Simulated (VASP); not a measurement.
Crystal: BeGaH3.

```xyz
5
Lattice="3.4286 0.0000 0.0000 0.0000 3.4286 0.0000 0.0000 0.0000 3.4286" Properties=species:S:1:pos:R:3 pbc="T T T"
Be    1.7143    1.7143    1.7143
Ga    0.0000    0.0000    0.0000
H     0.0000    0.0000    1.7143
H     0.0000    1.7143    0.0000
H     1.7143    0.0000    0.0000
```

The cell was generated, and may not be a known phase.

| Quantity | Value |
| --- | --- |
| Program | VASP 6.6.1 |
| Task | relaxation of cell and atoms |
| Functional | PBE |
| Potentials or basis | VASP PAW PBE potentials, release 64 (Be, Ga_d, H) |
| Cutoff | 600 eV |
| k mesh | 4 × 4 × 4 |
| Occupations | gaussian, width 0.15 eV |
| Spin | no spin polarisation |

At the start: pressure 13.4 GPa; volume 8.06 Å³/atom.

Problem. Where does the relaxation end?

Solution. Over 4 steps the energy falls by 53.6 meV/atom and the volume is 9.62 Å³/atom (+19.3 %); space group Pm-3m (No. 221, to 0.1 Å) before and after.

The path:
| step | energy change (eV) | largest force (eV/Å) | pressure (GPa) | volume (Å³) |
| --- | --- | --- | --- | --- |
| 1 | 0.0000 | 0.0000 | 13.38 | 40.31 |
| 2 | -0.2188 | 0.0000 | 4.62 | 44.36 |
| 3 | -0.2612 | 0.0000 | -1.48 | 49.48 |
| 4 | -0.2678 | 0.0000 | -0.04 | 48.10 |

Final structure:
```yaml
crystal:
  lattice:
    - [3.63665, 0.00000, 0.00000]
    - [0.00000, 3.63665, 0.00000]
    - [0.00000, 0.00000, 3.63665]
  atoms:
    - { symbol: Be, position: [0.50000, 0.50000, 0.50000] }
    - { symbol: Ga, position: [0.00000, 0.00000, 0.00000] }
    - { symbol: H, position: [0.00000, 0.00000, 0.50000] }
    - { symbol: H, position: [0.00000, 0.50000, 0.00000] }
    - { symbol: H, position: [0.50000, 0.00000, 0.00000] }
```

Caveat: the k points lie up to 0.43 Å⁻¹ apart in the final cell, too coarse for converged energies and pressures of a metal; the volume moved by over 15 % at a fixed basis, so the end points are rough.

The PBE cell relaxation behind this (5 atoms in its input) took 34 s on one MPI rank of Intel Xeon (Emerald Rapids). The command was `mpirun -np 1 vasp_std > vasp.out`. The host was shared with other jobs.
